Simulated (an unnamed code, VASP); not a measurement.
One calculation of Si6C, two programs

```
CELL_PARAMETERS angstrom
0.00000 3.87443 3.87443
3.87443 0.00000 3.87443
3.87443 3.87443 0.00000
ATOMIC_POSITIONS crystal
Si 0.27306 0.72694 0.72694
Si 0.72694 0.27306 0.27306
Si 0.72694 0.27306 0.72694
Si 0.27306 0.72694 0.27306
Si 0.72694 0.72694 0.27306
Si 0.27306 0.27306 0.72694
C 0.00000 0.00000 0.00000
```

Alike in both runs: functional PBE; k mesh 4 × 4 × 4; occupations gaussian, width 0.2 eV; no spin polarisation.

The unnamed code relaxed the structure, and its values are those at the end. VASP's run is a single point on that final structure, the one shown.

```csv
,VASP,unnamed code
version,VASP 6.6.1,unnamed code
potentials or method,"VASP PAW PBE potentials, release 64 (Si, C)","scalar-relativistic, plane waves, PAW"
plane-wave cutoff (eV),600,420
valence electrons in the cell,28,28
```

|  | VASP | unnamed code | unnamed code less VASP |
| --- | --- | --- | --- |
| gap on the k mesh at the Fermi level (eV) | none | none | - |
| pressure (GPa) | 0.2 | 0.3 | +0.03 |
| rms of the force components (eV/Å) | 0.004 | 0.009 | +0.0049 |

A gap of «none» marks a metal or a gap that the smearing closes.

Cost of the runs:

|  | unnamed code | VASP |
| --- | --- | --- |
| wall time | 4.7 s | not given |
| run on | 1 thread | 1 core |
| processor | Intel Xeon 6975P-C (Granite Rapids) | Intel Xeon (Emerald Rapids) |
| launch command | `dft run input.yaml --threads 1 --pin off --max-ram 2560MiB --backend cpu --events-out ev --progress --plain --runs-dir out` | `mpirun -np 1 vasp_std > vasp.out` |

Each time is that of a single run on a host shared with other jobs, which can slow it. The unnamed code's time covers its whole relaxation, of 5 steps. The unnamed code was a development build.
